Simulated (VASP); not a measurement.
# BaTiO3 (Pm-3m) in VASP: further runs

Runs on BaTiO3. Level: PBE+D3(BJ). Tasks: single point.

Everything below comes from runs of VASP 6.6.1. Logs are shortened: lines on timing, memory, paths and dates and some standing lists are left out, and cuts for length are marked.

## (1) The cell of the first run

The structure is cubic, space group Pm-3m (No. 221). The conventional cell has a = 3.992 Å, b = 3.992 Å, c = 3.992 Å, α = 90.00°, β = 90.00°, γ = 90.00°. Ba (site symmetry m-3m) has 12 O at 2.82 Å and 8 Ti at 3.46 Å within 3.7 Å. Ti (site symmetry m-3m) has 6 O at 2.00 Å within 2.6 Å. O (site symmetry 4/mmm) has 2 Ti at 2.00 Å within 2.6 Å.

## (2) Single point, PBE+D3(BJ)

Input file INCAR:

```
  ALGO = Normal
  EDIFF = 1E-6
  ENCUT = 1340
  GGA = PE
  GGA_COMPAT = F
  ISIF = 2
  ISMEAR = 0
  IVDW = 12
  LASPH = T
  LCHARG = F
  LREAL = F
  LWAVE = F
  NBANDS = 28
  NELM = 120
  PREC = Accurate
  SIGMA = 0.02
```

Input file KPOINTS:

```
k-points
0
Gamma
  8 8 8
```

Input file POSCAR:

```
BaTiO3
1.0
    3.9922690147      0.0000000000      0.0000000000
    0.0000000000      3.9922690147      0.0000000000
    0.0000000000      0.0000000000      3.9922690147
Ba Ti O
1 1 3
Direct
    0.0000000000      0.0000000000      0.0000000000
    0.5000000000      0.5000000000      0.5000000000
    0.5000000000      0.5000000000      0.0000000000
    0.0000000000      0.5000000000      0.5000000000
    0.5000000000      0.0000000000      0.5000000000
```

Potentials or basis: VASP PAW PBE potentials, release 64 (Ba_sv, Ti_sv, O_h).

On the command line:

```console
cat potpaw_PBE.64/Ba_sv/POTCAR potpaw_PBE.64/Ti_sv/POTCAR potpaw_PBE.64/O_h/POTCAR > POTCAR
mpirun -np 1 vasp_std > vasp.out
```

OUTCAR:

```text
EDIFF = 1E-6
   ENCUT = 1340
   GGA = PE
   ISIF = 2
   ISMEAR = 0
   IVDW = 12
   LASPH = T
   LREAL = F
   NELM = 120
   PREC = Accurate
 IVDW          = 12

 ion  position               nearest neighbor table
   1  0.000  0.000  0.000-   3 2.82   4 2.82   5 2.82   4 2.82   5 2.82   3 2.82   4 2.82   4 2.82
                             3 2.82   5 2.82   5 2.82   3 2.82   2 3.46   2 3.46   2 3.46   2 3.46
   2  0.500  0.500  0.500-   3 2.00   4 2.00   5 2.00   3 2.00   5 2.00   4 2.00   1 3.46   1 3.46
                             1 3.46   1 3.46   1 3.46   1 3.46   1 3.46   1 3.46
   3  0.500  0.500  0.000-   2 2.00   2 2.00   1 2.82   1 2.82   1 2.82   1 2.82
   4  0.000  0.500  0.500-   2 2.00   2 2.00   1 2.82   1 2.82   1 2.82   1 2.82
   5  0.500  0.000  0.500-   2 2.00   2 2.00   1 2.82   1 2.82   1 2.82   1 2.82

  LATTYP: Found a simple cubic cell.
 ALAT       =     3.9922690147

  Lattice vectors:

 A1 = (   3.9922690147,   0.0000000000,   0.0000000000)
 A2 = (   0.0000000000,   3.9922690147,   0.0000000000)
 A3 = (   0.0000000000,   0.0000000000,   3.9922690147)

Analysis of symmetry for initial positions (statically):
=====================================================================
 Subroutine PRICEL returns:
 Original cell was already a primitive cell.

 Routine SETGRP: Setting up the symmetry group for a
 simple cubic supercell.

 Subroutine GETGRP returns: Found 48 space group operations
 (whereof 48 operations were pure point group operations)
 out of a pool of 48 trial point group operations.

The static configuration has the point symmetry O_h .

Analysis of symmetry for dynamics (positions and initial velocities):
=====================================================================
 Subroutine PRICEL returns:
 Original cell was already a primitive cell.

 Routine SETGRP: Setting up the symmetry group for a
 simple cubic supercell.

 Subroutine GETGRP returns: Found 48 space group operations
 (whereof 48 operations were pure point group operations)
 out of a pool of 48 trial point group operations.

The dynamic configuration has the point symmetry O_h .

 Subroutine INISYM returns: Found 48 space group operations
 (whereof 48 operations are pure point group operations),
 and found     1 'primitive' translations

----------------------------------------------------------------------------------------

                                     Primitive cell

[... 98 lines left out ...]
   EDIFFG = 0.1E-04   stopping-criterion for IOM
   NSW    =      0    number of steps for IOM
   IBRION =     -1    ionic relax: 0-MD 1-quasi-New 2-CG
   NFREE  =      0    steps in history (QN), initial steepest desc. (CG)
   ISIF   =      2    stress and relaxation
   ISYM   =      2    0-nonsym 1-usesym 2-fastsym
   POTIM  = 0.5000    time-step for ionic-motion
   TEBEG  =    0.0;   TEEND  =   0.0 temperature during run
   PSTRESS=    0.0 pullay stress
   NELECT =      40.0000    total number of electrons
   NUPDOWN=      -1.0000    fix difference up-down
   EMIN   =  10.00;   EMAX   =-10.00  energy-range for DOS
   EFERMI =   0.00;   METHOD = LEGACY
   ISMEAR =     0;   SIGMA  =   0.02  broadening in eV -4-tet -1-fermi 0-gaus
   EFERMI_NEDOS =   21; number of points for ismear=-14 and -15
   IALGO  =     38    algorithm
   IMIX   =      4    mixing-type and parameters
     AMIX     =   0.40;   BMIX     =  1.00
     AMIX_MAG =   1.60;   BMIX_MAG =  1.00
  volume/ion in A,a.u.               =      12.73        85.88
  Fermi-wavevector in a.u.,A,eV,Ry     =   1.402410  2.650171 26.759314  1.966754
  Thomas-Fermi vector in A             =   2.525175
   LORBIT       =      0    0 simple, 1 ext, 2 COOP (PROOUT), +10 PAW based schemes
   GGA     = PE    functional components
   LHFCALC =     F    Hartree Fock is set to
   AEXX    =    0.0000 exact exchange contribution
   IVDW    =    12    specifies the selected vdW correction
   LEPSILON=     F    determine dielectric tensor
   LRPA    =     F    only Hartree local field effects (RPA)
 non-spin polarized calculation
 Gauss-broadening in eV      SIGMA  =   0.02
  energy-cutoff  :     1340.00
  volume of cell :       63.63
 maximum number of plane-waves:      7120
 NGX is ok and might be reduce to    48

 number of electron      40.0000001 magnetization

 Free energy of the ion-electron system (eV)
  ---------------------------------------------------
  ext. energy  EPLUGINS =         0.00000000
  ---------------------------------------------------
  free energy    TOTEN  =       -39.97985548 eV

  energy without entropy =      -39.97985548  energy(sigma->0) =      -39.97985548

 E-fermi :   4.4001     XC(G=0): -11.3043

 val. band max:        4.2512358956   @ k =   0.5000   0.5000   0.5000
 cond. band min:       6.0163371120   @ k =   0.0000   0.0000   0.0000
 fundamental gap:      1.7651012164
 Fermi energy:         4.4001158559

 k-point     1 :       0.0000    0.0000    0.0000
  band No.  band energies     occupation
      1     -52.3515      2.00000
      2     -28.5663      2.00000
      3     -28.5663      2.00000
      4     -28.5663      2.00000
      5     -20.5387      2.00000
      6     -12.6551      2.00000
[... 733 lines left out ...]
     27      12.4932      0.00000
     28      13.3161      0.00000

 [... further k-points ...]

------------------------ aborting loop because EDIFF is reached ----------------------------------------

 Edisp (eV)   -1.33503

 E8    (eV) :    -0.6070

  FORCE on cell =-STRESS in cart. coord.  units (eV):
  Direction    XX          YY          ZZ          XY          YZ          ZX
  --------------------------------------------------------------------------------------
  -------------------------------------------------------------------------------------
  Total       0.66111     0.66111     0.66111    -0.00000    -0.00000     0.00000
  in kB      16.64660    16.64660    16.64660    -0.00000    -0.00000     0.00000
  external pressure =       16.65 kB  Pullay stress =        0.00 kB

 VOLUME and BASIS-vectors are now :
 -----------------------------------------------------------------------------
  energy-cutoff  :     1340.00
  volume of cell :       63.63
      direct lattice vectors                 reciprocal lattice vectors
     3.992269015  0.000000000  0.000000000     0.250484122  0.000000000  0.000000000
     0.000000000  3.992269015  0.000000000     0.000000000  0.250484122  0.000000000
     0.000000000  0.000000000  3.992269015     0.000000000  0.000000000  0.250484122

 POSITION                                       TOTAL-FORCE (eV/Angst)
 -----------------------------------------------------------------------------------
      0.00000      0.00000      0.00000         0.000000      0.000000      0.000000
      1.99613      1.99613      1.99613         0.000000      0.000000      0.000000
      1.99613      1.99613      0.00000         0.000000      0.000000      0.000000
      0.00000      1.99613      1.99613         0.000000      0.000000      0.000000
      1.99613      0.00000      1.99613         0.000000      0.000000      0.000000
 -----------------------------------------------------------------------------------
    total drift:                                0.000000     -0.000000     -0.000000

  FREE ENERGIE OF THE ION-ELECTRON SYSTEM (eV)
  ---------------------------------------------------
  free  energy   TOTEN  =       -41.3148888246 eV

  energy  without entropy=      -41.3148888246  energy(sigma->0) =      -41.31488882
```

OSZICAR:

```text
N       E                     dE             d eps       ncg     rms          rms(c)
DAV:   1     0.677686619837E+03    0.67769E+03   -0.35596E+04  1960   0.312E+03
DAV:   2     0.774526766179E+02   -0.60023E+03   -0.57386E+03  2048   0.650E+02
DAV:   3    -0.427800421420E+02   -0.12023E+03   -0.11279E+03  2996   0.215E+02
DAV:   4    -0.505863454995E+02   -0.78063E+01   -0.77754E+01  2592   0.541E+01
DAV:   5    -0.509048453459E+02   -0.31850E+00   -0.31819E+00  3028   0.102E+01    0.233E+01
DAV:   6    -0.400375808717E+02    0.10867E+02   -0.56472E+01  2860   0.662E+01    0.981E+00
DAV:   7    -0.401221531504E+02   -0.84572E-01   -0.10112E+01  2692   0.223E+01    0.676E+00
DAV:   8    -0.399753667003E+02    0.14679E+00   -0.68931E-01  2364   0.707E+00    0.365E+00
DAV:   9    -0.400029806066E+02   -0.27614E-01   -0.36602E-01  2824   0.541E+00    0.149E+00
DAV:  10    -0.399849704945E+02    0.18010E-01   -0.13122E-01  2292   0.378E+00    0.683E-01
DAV:  11    -0.399801635365E+02    0.48070E-02   -0.22794E-02  2492   0.919E-01    0.230E-01
DAV:  12    -0.399801424112E+02    0.21125E-04   -0.47625E-03  2536   0.684E-01    0.136E-01
DAV:  13    -0.399798816825E+02    0.26073E-03   -0.62159E-04  2428   0.277E-01    0.502E-02
DAV:  14    -0.399798533535E+02    0.28329E-04   -0.12096E-04  3116   0.102E-01    0.684E-03
DAV:  15    -0.399798568495E+02   -0.34961E-05   -0.18909E-05  2308   0.413E-02    0.125E-02
DAV:  16    -0.399798556910E+02    0.11585E-05   -0.71759E-06  2176   0.293E-02    0.393E-03
DAV:  17    -0.399798554771E+02    0.21392E-06   -0.98717E-07  1328   0.912E-03
   1 F= -.41314889E+02 E0= -.41314889E+02  d E =-.568488E-28
```

It took 3.3 min on 1 thread of Intel Xeon Platinum 8375C at 2.90GHz (Ice Lake), shared host; peak memory 0.51 GiB.

What came out:

```
Free energy                : -41.3149 eV
Pressure                   : 1.7 GPa
Band gap on the k mesh     : 1.77 eV (least direct gap 1.90 eV)
Dispersion energy per atom : -0.267 eV
```

Levels at points of the mesh, in eV from the valence-band top:
```csv
k point,band 17,band 18,band 19,band 20,band 21,band 22,band 23,band 24
"(0.00, 0.00, 0.00)",-1.10,-0.14,-0.14,-0.14,1.77,1.77,1.77,3.96
"(0.50, 0.00, 0.00)",-1.84,-1.84,-0.71,-0.71,1.93,3.53,3.53,3.97
"(0.50, 0.50, 0.00)",-1.71,-0.87,-0.87,-0.09,3.53,3.53,3.95,4.82
"(0.50, 0.50, 0.50)",-2.40,0.00,0.00,0.00,4.21,4.21,4.21,6.76
```

Caveat: spin-orbit coupling is left out, which moves the levels of the heavy elements. A k mesh can miss the band edges.

## (3) Single point, PBE+D3(BJ)

This run uses another cell than the first one, of 13.14 Å³/atom.

Input file INCAR:

```
ALGO     = Normal         # electronic algorithm
EDIFF    = 1E-6           # SCF threshold, eV
ENCUT    = 1340           # plane-wave cutoff, eV
GGA      = PE             # functional
GGA_COMPAT= F            
ISIF     = 2              # what is computed and relaxed
ISMEAR   = 0              # smearing method
IVDW     = 12             # dispersion correction
LASPH    = T              # aspherical terms in the spheres
LCHARG   = F              # write CHGCAR
LREAL    = F              # projectors in reciprocal space
LWAVE    = F              # write WAVECAR
NBANDS   = 28             # bands
NELM     = 120            # most SCF steps
PREC     = Accurate       # precision mode
SIGMA    = 0.1            # smearing width, eV
```

Input file KPOINTS:

```
k-points
0
Gamma
  4 4 4
```

POSCAR, as its differences from that of step 2:

```diff
@@ -2,5 +2,5 @@
 1.0
-    3.9922690147      0.0000000000      0.0000000000
-    0.0000000000      3.9922690147      0.0000000000
-    0.0000000000      0.0000000000      3.9922690147
+    4.0354200000      0.0000000000      0.0000000000
+    0.0000000000      4.0354200000      0.0000000000
+    0.0000000000      0.0000000000      4.0354200000
 Ba Ti O
```

Potentials or basis: VASP PAW PBE potentials, release 64 (Ba_sv, Ti_sv, O_h).

On the command line:

```console
cat potpaw_PBE.64/Ba_sv/POTCAR potpaw_PBE.64/Ti_sv/POTCAR potpaw_PBE.64/O_h/POTCAR > POTCAR
mpirun -np 1 vasp_std > vasp.out
```

Wall time 62 s (1 thread of AMD EPYC 7R13 (Zen 3), shared host); peak memory 0.34 GiB.

Results (log left out):

| Quantity | Value |
| --- | --- |
| Free energy | -41.2874 eV |
| Pressure | -3.6 GPa |
| Band gap on the k mesh | 1.68 eV (least direct gap 1.85 eV) |
| Dispersion energy per atom | -0.258 eV |

Levels at points of the mesh, in eV from the valence-band top:
```tsv
k point	band 18	band 19	band 20	band 21	band 22	band 23
(0.00, 0.00, 0.00)	-0.17	-0.17	-0.17	1.68	1.68	1.68
(0.50, 0.00, 0.00)	-1.80	-0.71	-0.71	1.83	3.35	3.35
(0.50, 0.50, 0.00)	-0.88	-0.88	-0.09	3.35	3.35	3.76
(0.50, 0.50, 0.50)	0.00	0.00	0.00	3.99	3.99	3.99
```

Caveat: the cell stands under tension; spin-orbit coupling is left out, which moves the levels of the heavy elements. A hybrid or GW would open this gap; PBE tends to underestimate it.
